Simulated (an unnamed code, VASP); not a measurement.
## Si2Ni in VASP and in the unnamed code

INCAR

```
PREC = Accurate
ENCUT = 520
EDIFF = 1E-6
ISMEAR = 0
SIGMA = 0.15
LREAL = False
LASPH = True
NELM = 80
ALGO = Normal
ISIF = 2
LWAVE = False
LCHARG = False
GGA = PE
NBANDS = 27
```

The input KPOINTS:

```
Automatic mesh
0
Gamma
  12 12 14
```

Contents of POSCAR:

```
Si2Ni
1.0
    0.0000000000     -2.7234129054     -2.7234129054
   -2.7234129054      0.0000000000     -2.7234129054
    2.7234129054      2.7234129054     -5.4468258107
Si Ni
4 2
Direct
    0.1408996346      0.1408996346      0.6197001218
    0.6091003654      0.6091003654      0.1302998782
    0.3591003654      0.3591003654      0.8802998782
    0.8908996346      0.8908996346      0.3697001218
    0.4905706056      0.4905706056      0.4994740696
    1.0094293944      0.0094293944      0.0005259304
```

Input for the unnamed code:

```yaml
crystal:
  lattice:
    - [0.0, -2.7234129054, -2.7234129054]
    - [-2.7234129054, 0.0, -2.7234129054]
    - [2.7234129054, 2.7234129054, -5.4468258107]
  atoms:
    - { symbol: Si, position: [0.1408996346, 0.1408996346, 0.6197001218] }
    - { symbol: Si, position: [0.6091003654, 0.6091003654, 0.1302998782] }
    - { symbol: Si, position: [0.3591003654, 0.3591003654, 0.8802998782] }
    - { symbol: Si, position: [0.8908996346, 0.8908996346, 0.3697001218] }
    - { symbol: Ni, position: [0.4905706056, 0.4905706056, 0.4994740696] }
    - { symbol: Ni, position: [1.0094293944, 0.0094293944, 0.0005259304] }
basis:
  ecutwfc: 420
kpoints:
  mp_grid: { grid: [12, 12, 14] }
hamiltonian:
  xc: pbe
scf:
  occupations: { method: gaussian, width: 0.15 }
output:
  forces: true
  stress: true
  eigenvalues: true
```

Change from the starting cell: mode 15 (332.4 1/cm) frozen in, largest displacement -0.100 Å.

Alike in both runs: task single point; functional PBE; k mesh 12 × 12 × 14; occupations gaussian, width 0.15 eV; no spin polarisation.

|  | VASP | unnamed code |
| --- | --- | --- |
| version | VASP 6.6.1 | unnamed code |
| potentials or method | VASP PAW PBE potentials, release 64 (Si, Ni) | scalar-relativistic, plane waves, PAW |
| plane-wave cutoff (eV) | 520 | 420 |
| valence electrons in the cell | 36 | 52 |

The unnamed code gave:

| Property | Result |
| --- | --- |
| gap on the k mesh at the Fermi level (eV) | none |
| pressure (GPa) | 2.0 |
| traceless stress, the component that is largest in VASP (GPa) | 1.29 |
| rms of the force components (eV/Å) | 0.779 |

Which values does VASP return?

gap on the k mesh at the Fermi level (eV): none; pressure (GPa): 2.0; traceless stress, the component that is largest in VASP (GPa): 1.28; rms of the force components (eV/Å): 0.781.

Atom by atom the forces differ by 0.003 eV/Å (rms over components). A gap of «none» marks a metal or a gap that the smearing closes. With one functional, cell and mesh, what is left measures potentials, basis and numerics. VASP's potentials hold 36 valence electrons a cell and the unnamed code's 52, so a difference there can come from the potentials and not from the codes.

Cost of the runs:

- unnamed code: 36 s of wall time on 2 threads of an Intel Xeon at 2.7 GHz, started by `dft run input.yaml --threads 2 --pin off --max-ram 5120MiB --backend cpu --events-out ev --progress --plain --runs-dir out`.

Each run was timed once on a host shared with other jobs, which can slow it. A run may also have computed things that aren't shown. The unnamed code was a development build.
